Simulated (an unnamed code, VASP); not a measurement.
**P: VASP beside the unnamed code**

```
CELL_PARAMETERS angstrom
3.56527 0.00000 0.00000
0.00000 3.56527 0.00000
0.00000 0.00000 3.88031
ATOMIC_POSITIONS crystal
P 0.00000 0.50000 0.50000
P 0.50000 0.00000 0.50000
P 0.50000 0.50000 0.00000
```

Alike in both runs: functional PBE; k mesh 6 × 6 × 4; occupations gaussian, width 0.1 eV; no spin polarisation.

The unnamed code relaxed the structure, and its values are those at the end. VASP's run is a single point on that final structure, the one shown.

```csv
,VASP,unnamed code
version,VASP 6.6.1,unnamed code
potentials or method,"VASP PAW PBE potentials, release 64 (P)","scalar-relativistic, plane waves, PAW"
plane-wave cutoff (eV),520,420
valence electrons in the cell,15,15
```

VASP gave:

```
gap on the k mesh at the Fermi level (eV) : none
pressure (GPa)                            : -0.1
```

Which values does the unnamed code return?

gap on the k mesh at the Fermi level (eV): none; pressure (GPa): 0.0.

A gap of «none» marks a metal or a gap that the smearing closes. With one functional, cell and mesh, what is left measures potentials, basis and numerics.

The k mesh is coarse, so the values compare programs but aren't converged.

Cost of the runs:

|  | VASP | unnamed code |
| --- | --- | --- |
| wall time | not given | 40 s |
| run on | 1 core | 1 thread |
| processor | Intel Xeon 8259CL | Intel Xeon at 2.5 GHz (Skylake/Cascade Lake) |
| launch command | `mpirun -np 1 vasp_std > vasp.out` | `dft run input.yaml --threads 1 --pin off --max-ram 2560MiB --backend cpu --events-out ev --progress --plain --runs-dir out` |

Each time is that of a single run on a shared host, so it is rough. The unnamed code's time covers its whole relaxation, of 13 steps. The unnamed code was a development build.
